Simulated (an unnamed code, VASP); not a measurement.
**Si5P in VASP and in the unnamed code**

```
CELL_PARAMETERS angstrom
5.37877 0.00000 0.00000
-2.68938 4.65815 0.00000
0.00000 0.00000 3.89495
ATOMIC_POSITIONS crystal
Si 0.33333 0.66667 0.00000
Si 0.66667 0.33333 0.00000
Si 0.50000 0.00000 0.50000
Si 0.50000 0.50000 0.50000
Si 0.00000 0.50000 0.50000
P 0.00000 0.00000 0.00000
```

Change from the starting cell: species swapped into the SmFe5 type (P6/mmm, No. 191).

Alike in both runs: task relaxation of cell and atoms; functional PBE; k mesh 12 × 12 × 10; occupations gaussian, width 0.1 eV; no spin polarisation.

|  | VASP | unnamed code |
| --- | --- | --- |
| version | VASP 6.6.1 | unnamed code |
| potentials or method | VASP PAW PBE potentials, release 64 (Si, P) | scalar-relativistic, plane waves, PAW |
| plane-wave cutoff (eV) | 600 | 420 |
| valence electrons in the cell | 25 | 25 |

|  | VASP | unnamed code | unnamed code less VASP |
| --- | --- | --- | --- |
| gap on the k mesh at the Fermi level, each at its own relaxed structure (eV) | none | none | - |
| relaxed volume (Å³/atom) | 16.03 | 16.04 | +0.015 |
| relaxed length of the cell vector where the two differ most in proportion (Å) | 4.757 | 4.758 | +0.0016 |

A gap of «none» marks a metal or a gap that the smearing closes.

Time and hardware:

- unnamed code: 219 s of wall time on 1 thread of an Intel Xeon at 2.7 GHz, started by `dft run input.yaml --threads 1 --pin off --max-ram 2560MiB --backend cpu --events-out ev --progress --plain --runs-dir out`.

Each time is that of a single run on a shared host, so it is rough. The unnamed code's time covers its whole relaxation, of 11 steps. The unnamed code was a development build. These times show the scale of the cost.
